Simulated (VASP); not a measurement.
# SrCl2 in VASP: notebook, part 2 of 2

VASP 6.6.1. The steps go on from the part before.

## Step 5: Single point, PBE+D3(BJ) (biaxial strain -0.040, then relaxed in part)

File INCAR:

```
SYSTEM = SrCl2
PREC = Accurate
ENCUT = 400
EDIFF = 1E-6
ISMEAR = 0
SIGMA = 0.02
LREAL = .False.
LASPH = .True.
NELM = 120
ALGO = Normal
ISIF = 2
LWAVE = .False.
LCHARG = .False.
LDIPOL = .True.
IDIPOL = 3
DIPOL = 0.5 0.5 0.500
GGA = PE
IVDW = 12
NBANDS = 19
GGA_COMPAT = .False.
NELMDL = -8
```

File KPOINTS:

```
Automatic mesh
0
Gamma
  6 6 1
  0 0 0
```

File POSCAR:

```
SrCl2
1.0
    4.2246822474      0.0000000000      0.0000000000
   -2.1123411237      3.6586821492      0.0000000000
    0.0000000000      0.0000000000     32.0000000000
Sr Cl
1 2
Direct
    0.0000000000      0.0000000000      0.5000000000
    0.3333333333      0.6666666667      0.5472575474
    0.6666666667      0.3333333333      0.4527424526
```

Potentials or basis: VASP PAW PBE potentials, release 64 (Sr_sv, Cl).

Command:

```sh
cat potpaw_PBE.64/Sr_sv/POTCAR potpaw_PBE.64/Cl/POTCAR > POTCAR
mpirun -np 1 vasp_std > vasp.out
```

OUTCAR:

```text
SYSTEM = SrCl2
   PREC = Accurate
   ENCUT = 400
   EDIFF = 1E-6
   ISMEAR = 0
   LREAL = .False.
   LASPH = .True.
   NELM = 120
   ISIF = 2
   GGA = PE
   IVDW = 12
   NELMDL = -8
 IVDW          = 12

 ion  position               nearest neighbor table
   1  0.000  0.000  0.500-   2 2.87   3 2.87   3 2.87   2 2.87   3 2.87   2 2.87
   2  0.333  0.667  0.547-   1 2.87   1 2.87   1 2.87
   3  0.667  0.333  0.453-   1 2.87   1 2.87   1 2.87

  LATTYP: Found a hexagonal cell.
 ALAT       =     4.2246822474
 C/A-ratio  =     7.5745341605

[... 336 lines left out ...]
  FORCE on cell =-STRESS in cart. coord.  units (eV):
  Direction    XX          YY          ZZ          XY          YZ          ZX
  --------------------------------------------------------------------------------------
  -------------------------------------------------------------------------------------
  Total       1.18939     1.18939     0.04285    -0.00000     0.00000     0.00000
  in kB       3.85270     3.85270     0.13879    -0.00000     0.00000     0.00000
  external pressure =        2.61 kB  Pullay stress =        0.00 kB

 VOLUME and BASIS-vectors are now :
 -----------------------------------------------------------------------------
  energy-cutoff  :      400.00
  volume of cell :      494.62
      direct lattice vectors                 reciprocal lattice vectors
     4.224682247  0.000000000  0.000000000     0.236704193  0.136661229  0.000000000
    -2.112341124  3.658682149  0.000000000     0.000000000  0.273322459  0.000000000
     0.000000000  0.000000000 32.000000000     0.000000000  0.000000000  0.031250000

 POSITION                                       TOTAL-FORCE (eV/Angst)
 -----------------------------------------------------------------------------------
      0.00000      0.00000     16.00000        -0.000000      0.000000      0.000000
     -0.00000      2.43912     17.51224         0.000000     -0.000000      0.027048
      2.11234      1.21956     14.48776        -0.000000      0.000000     -0.027048
 -----------------------------------------------------------------------------------
    total drift:                               -0.000000     -0.000000      0.000000

  FREE ENERGIE OF THE ION-ELECTRON SYSTEM (eV)
  ---------------------------------------------------
  free  energy   TOTEN  =       -12.9631091371 eV

  energy  without entropy=      -12.9631091371  energy(sigma->0) =      -12.96310914

 vacuum level on the upper side and lower side of the slab         1.311         1.311
```

OSZICAR:

```text
N       E                     dE             d eps       ncg     rms          rms(c)
DAV:   1     0.162355303996E+03    0.16236E+03   -0.81679E+03   346   0.712E+02
DAV:   2     0.154036562936E+02   -0.14695E+03   -0.14393E+03   368   0.168E+02
DAV:   3    -0.119516314761E+02   -0.27355E+02   -0.27291E+02   401   0.701E+01
[... 17 lines left out ...]
DAV:  21    -0.125533879861E+02   -0.23000E-04   -0.31090E-07   304   0.201E-03    0.171E-03
DAV:  22    -0.125534133084E+02   -0.25322E-04   -0.68065E-07   284   0.237E-03    0.546E-04
DAV:  23    -0.125534159007E+02   -0.25923E-05   -0.43079E-08   296   0.721E-04    0.312E-04
DAV:  24    -0.125534182166E+02   -0.23159E-05   -0.44588E-08   281   0.634E-04    0.151E-04
DAV:  25    -0.125534189836E+02   -0.76701E-06   -0.11011E-08   326   0.350E-04
   1 F= -.12963109E+02 E0= -.12963109E+02  d E =-.100921E-11
```

stdout:

```text
POSCAR found type information on POSCAR SrCl
 POSCAR found :  2 types and       3 ions
 scaLAPACK will be used
 LDA part: xc-table for (Slater+PW92), standard interpolation
 POSCAR, INCAR and KPOINTS ok, starting setup
 FFT: planning ... GRIDC
 FFT: planning ... GRID_SOFT
 FFT: planning ... GRID
 WAVECAR not read
 entering main loop
```

Run time: 1.9 min. Hardware: 1 thread of Intel Xeon 8481C, shared host; peak memory 0.38 GiB.

What came out:

```yaml
Free_energy: -12.9631 eV
Largest_force: 0.027 eV/Å
Band_gap_on_the_k_mesh: 6.02 eV (least direct gap 6.18 eV)
Dispersion_energy_per_atom: -0.137 eV
```

Forces in eV/Å, atoms in the order of the input:
```
Sr   0.000  0.000  0.000
Cl   0.000  0.000  0.027
Cl   0.000  0.000 -0.027
```

Levels at points of the mesh, in eV from the valence-band top:
| k point | band 8 | band 9 | band 10 | band 11 | band 12 | band 13 | band 14 | band 15 | band 16 | band 17 |
| --- | --- | --- | --- | --- | --- | --- | --- | --- | --- | --- |
| (0.00, 0.00, 0.00) | -0.77 | -0.77 | -0.11 | -0.02 | -0.02 | 6.15 | 7.11 | 7.11 | 7.44 | 7.54 |
| (0.50, 0.00, 0.00) | -0.80 | -0.63 | -0.45 | -0.32 | -0.24 | 6.02 | 8.27 | 8.52 | 8.94 | 9.01 |

Caveat: the cell differs from its parent crystal (biaxial strain -0.040, then relaxed in part).

## Step 6: Single point, PBE+D3(BJ)

This run uses another cell than the first one.

File INCAR:

```
PREC     = Accurate       # precision mode
ENCUT    = 400            # plane-wave cutoff, eV
EDIFF    = 1E-6           # SCF threshold, eV
ISMEAR   = 0              # smearing method
SIGMA    = 0.02           # smearing width, eV
LREAL    = False          # projectors in reciprocal space
LASPH    = True           # aspherical terms in the spheres
NELM     = 120            # most SCF steps
ALGO     = Normal         # electronic algorithm
ISIF     = 2              # what is computed and relaxed
LWAVE    = False          # write WAVECAR
LCHARG   = True           # write CHGCAR
LDIPOL   = True         
IDIPOL   = 3            
DIPOL    = 0.5 0.5 0.500
GGA      = PE             # functional
IVDW     = 12             # dispersion correction
LELF     = True           # ELF
LVHAR    = True         
LVACPOTAV= True         
NBANDS   = 19             # bands
GGA_COMPAT= False        
NELMDL   = -8
```

File KPOINTS:

```
regular mesh
0
Gamma
  6 6 1
```

File POSCAR:

```
SrCl2
1.0
    4.4007106744      0.0000000000      0.0000000000
   -2.2003553372      3.8111272387      0.0000000000
    0.0000000000      0.0000000000     32.0000000000
Sr Cl
1 2
Direct
    0.0000000000      0.0000000000      0.5000000000
    0.3333333333      0.6666666667      0.5441664898
    0.6666666667      0.3333333333      0.4558335102
```

Potentials or basis: VASP PAW PBE potentials, release 64 (Sr_sv, Cl).

Command:

```sh
cat potpaw_PBE.64/Sr_sv/POTCAR potpaw_PBE.64/Cl/POTCAR > POTCAR
mpirun -np 1 vasp_std > vasp.out
```

OUTCAR:

```text
PREC = Accurate
   ENCUT = 400
   EDIFF = 1E-6
   ISMEAR = 0
   LREAL = False
   LASPH = True
   NELM = 120
   ISIF = 2
   GGA = PE
   IVDW = 12
   NELMDL = -8
 IVDW          = 12

 ion  position               nearest neighbor table
   1  0.000  0.000  0.500-   2 2.91   3 2.91   2 2.91   3 2.91   3 2.91   2 2.91
   2  0.333  0.667  0.544-   1 2.91   1 2.91   1 2.91
   3  0.667  0.333  0.456-   1 2.91   1 2.91   1 2.91

  LATTYP: Found a hexagonal cell.
 ALAT       =     4.4007106744
 C/A-ratio  =     7.2715527940

  Lattice vectors:

 A1 = (   4.4007106744,   0.0000000000,   0.0000000000)
 A2 = (  -2.2003553372,   3.8111272387,   0.0000000000)
 A3 = (   0.0000000000,   0.0000000000,  32.0000000000)

Analysis of symmetry for initial positions (statically):
=====================================================================
 Subroutine PRICEL returns:
 Original cell was already a primitive cell.

 Routine SETGRP: Setting up the symmetry group for a
 hexagonal supercell.

 Subroutine GETGRP returns: Found 12 space group operations
 (whereof 12 operations were pure point group operations)
 out of a pool of 24 trial point group operations.

The static configuration has the point symmetry D_3d.

Analysis of symmetry for dynamics (positions and initial velocities):
=====================================================================
 Subroutine PRICEL returns:
 Original cell was already a primitive cell.

 Routine SETGRP: Setting up the symmetry group for a
 hexagonal supercell.

 Subroutine GETGRP returns: Found 12 space group operations
 (whereof 12 operations were pure point group operations)
 out of a pool of 24 trial point group operations.

The dynamic configuration has the point symmetry D_3d.

 Subroutine INISYM returns: Found 12 space group operations
 (whereof 12 operations are pure point group operations),
 and found     1 'primitive' translations

[... 104 lines left out ...]
   LHFCALC =     F    Hartree Fock is set to
   AEXX    =    0.0000 exact exchange contribution
   IVDW    =    12    specifies the selected vdW correction
   LEPSILON=     F    determine dielectric tensor
   LRPA    =     F    only Hartree local field effects (RPA)
 non-spin polarized calculation
 Gauss-broadening in eV      SIGMA  =   0.02
  energy-cutoff  :      400.00
  volume of cell :      536.69
 maximum number of plane-waves:      9801
 NGX is ok and might be reduce to    30
   NGX = 15   NGY = 15   NGZ =105

 dipolmoment           0.000000      0.000000      0.000000 electrons x Angstroem

 number of electron      24.0000013 magnetization

 dipolmoment           0.000000      0.000000     -0.000000 electrons x Angstroem

 Free energy of the ion-electron system (eV)
  ---------------------------------------------------
  ext. energy  EPLUGINS =         0.00000000
  ---------------------------------------------------
  free energy    TOTEN  =       -12.62984730 eV

  energy without entropy =      -12.62984730  energy(sigma->0) =      -12.62984730

 E-fermi :  -6.6308     XC(G=0):  -1.6575

 val. band max:       -6.8037481481   @ k =   0.1667   0.1667   0.0000
 cond. band min:      -0.9405828773   @ k =   0.0000   0.0000   0.0000
 fundamental gap:      5.8631652708
 Fermi energy:        -6.6307863108

 k-point     1 :       0.0000    0.0000    0.0000
  band No.  band energies     occupation
      1     -39.1003      2.00000
      2     -21.3663      2.00000
      3     -21.0710      2.00000
      4     -21.0710      2.00000
      5     -19.2342      2.00000
      6     -18.7017      2.00000
[... 131 lines left out ...]
      6     -18.8124      2.00000
[... 11 lines left out ...]
     18       2.9024      0.00000
     19       3.3481      0.00000

------------------------ aborting loop because EDIFF is reached ----------------------------------------

 vacuum level on the upper side and lower side of the slab       (xc-potential included)        -0.117        -0.117

 Edisp (eV)   -0.38212

 E8    (eV) :    -0.1749

  FORCE on cell =-STRESS in cart. coord.  units (eV):
  Direction    XX          YY          ZZ          XY          YZ          ZX
  --------------------------------------------------------------------------------------
  -------------------------------------------------------------------------------------
  Total       0.05277     0.05277     0.02250    -0.00000    -0.00000    -0.00000
  in kB       0.15755     0.15755     0.06716    -0.00000    -0.00000    -0.00000
  external pressure =        0.13 kB  Pullay stress =        0.00 kB

 VOLUME and BASIS-vectors are now :
 -----------------------------------------------------------------------------
  energy-cutoff  :      400.00
  volume of cell :      536.69
      direct lattice vectors                 reciprocal lattice vectors
     4.400710674  0.000000000  0.000000000     0.227236025  0.131194780  0.000000000
    -2.200355337  3.811127239  0.000000000     0.000000000  0.262389560  0.000000000
     0.000000000  0.000000000 32.000000000     0.000000000  0.000000000  0.031250000

 POSITION                                       TOTAL-FORCE (eV/Angst)
 -----------------------------------------------------------------------------------
      0.00000      0.00000     16.00000         0.000000      0.000000      0.000000
     -0.00000      2.54075     17.41333         0.000000     -0.000000      0.021382
      2.20036      1.27038     14.58667        -0.000000      0.000000     -0.021382
 -----------------------------------------------------------------------------------
    total drift:                                0.000000      0.000000      0.000000

  FREE ENERGIE OF THE ION-ELECTRON SYSTEM (eV)
  ---------------------------------------------------
  free  energy   TOTEN  =       -13.0119710342 eV

  energy  without entropy=      -13.0119710342  energy(sigma->0) =      -13.01197103

 vacuum level on the upper side and lower side of the slab         1.207         1.207
```

stdout:

```text
POSCAR found type information on POSCAR SrCl
 POSCAR found :  2 types and       3 ions
 scaLAPACK will be used
 LDA part: xc-table for (Slater+PW92), standard interpolation
 POSCAR, INCAR and KPOINTS ok, starting setup
 FFT: planning ... GRIDC
 FFT: planning ... GRID_SOFT
 FFT: planning ... GRID
 WAVECAR not read
 entering main loop
```

It took 2.4 min on 1 thread of Intel Xeon 8481C, shared host; peak memory 0.43 GiB.

Results:

```yaml
Free_energy: -13.0120 eV
Largest_force: 0.021 eV/Å
Band_gap_on_the_k_mesh: 5.86 eV (least direct gap 5.95 eV)
Dispersion_energy_per_atom: -0.127 eV
Ionisation_potential_of_the_upper_face: 8.01 eV
```

Forces in eV/Å, atoms in the order of the input:
```
Sr   0.000  0.000  0.000
Cl   0.000  0.000  0.021
Cl   0.000  0.000 -0.021
```

## Step 7: Single point, PBE+D3(BJ)

File INCAR:

```
PREC = Accurate
ENCUT = 400
EDIFF = 1E-6
ISMEAR = 0
SIGMA = 0.02
LREAL = False
LASPH = True
NELM = 120
ALGO = Normal
ISIF = 2
LWAVE = False
LCHARG = True
LDIPOL = True
IDIPOL = 3
DIPOL = 0.5 0.5 0.500
GGA = PE
IVDW = 12
LELF = True
LVHAR = True
LVACPOTAV = True
NBANDS = 19
GGA_COMPAT = False
NELMDL = -8
```

File KPOINTS:

```
regular mesh
0
Gamma
  9 9 1
```

File POSCAR:

```
SrCl2
1.0
    3.9999912000      0.0000000000      0.0000000000
   -1.9999956000      3.4640939941      0.0000000000
    0.0000000000      0.0000000000     32.0000000000
Sr Cl
1 2
Direct
    0.0000000000      0.0000000000      0.5000000000
    0.3333333333      0.6666666667      0.5530099497
    0.6666666667      0.3333333333      0.4469900503
```

Command:

```sh
cat potpaw_PBE.64/Sr_sv/POTCAR potpaw_PBE.64/Cl/POTCAR > POTCAR
mpirun -np 1 vasp_std > vasp.out
```

Run time: 2.1 min. Hardware: 1 thread of Intel Xeon 8481C, shared host; peak memory 0.44 GiB.

Results (log left out):

```yaml
Free_energy: -12.7366 eV
Largest_force: 0.270 eV/Å
Band_gap_on_the_k_mesh: 5.35 eV (least direct gap 5.61 eV)
Dispersion_energy_per_atom: -0.149 eV
```

Forces on the atoms (eV/Å):
```
Sr   0.000  0.000  0.000
Cl   0.000  0.000 -0.270
Cl   0.000  0.000  0.270
```

Levels at points of the mesh, in eV from the valence-band top:
```csv
k point,band 10,band 11,band 12,band 13,band 14,band 15
"(0.00, 0.00, 0.00)",-0.39,0.00,0.00,5.96,6.78,6.96
```

## Step 8: Overview

```csv
cell,k mesh,smearing,gap on the mesh (eV),largest force (eV/Å)
"a = 4.000, b = 4.000, c = 32.000 Å, angles 90.0, 90.0, 120.0°, 3 atoms, atomic positions A",6 × 6 × 1,gaussian 0.1 eV,5.32,0.27
"a = 4.489, b = 4.489, c = 32.000 Å, angles 90.0, 90.0, 120.0°, 3 atoms, atomic positions B",6 × 6 × 1,gaussian 0.02 eV,5.71,0.02
"a = 4.709, b = 4.709, c = 32.000 Å, angles 90.0, 90.0, 120.0°, 3 atoms, atomic positions C",6 × 6 × 1,gaussian 0.02 eV,5.33,0.02
"a = 4.225, b = 4.225, c = 32.000 Å, angles 90.0, 90.0, 120.0°, 3 atoms, atomic positions D",6 × 6 × 1,gaussian 0.02 eV,6.02,0.03
"a = 4.401, b = 4.401, c = 32.000 Å, angles 90.0, 90.0, 120.0°, 3 atoms, atomic positions E",6 × 6 × 1,gaussian 0.02 eV,5.86,0.02
"a = 4.000, b = 4.000, c = 32.000 Å, angles 90.0, 90.0, 120.0°, 3 atoms, atomic positions A",9 × 9 × 1,gaussian 0.02 eV,5.35,0.27
```

Alike in all rows: task single point; level PBE+D3(BJ); potentials or basis VASP PAW PBE potentials, release 64 (Sr_sv, Cl); no spin polarisation; cutoff (eV) 400.

Total energies depend on the potentials used, so only differences within one code and one set of settings carry meaning.
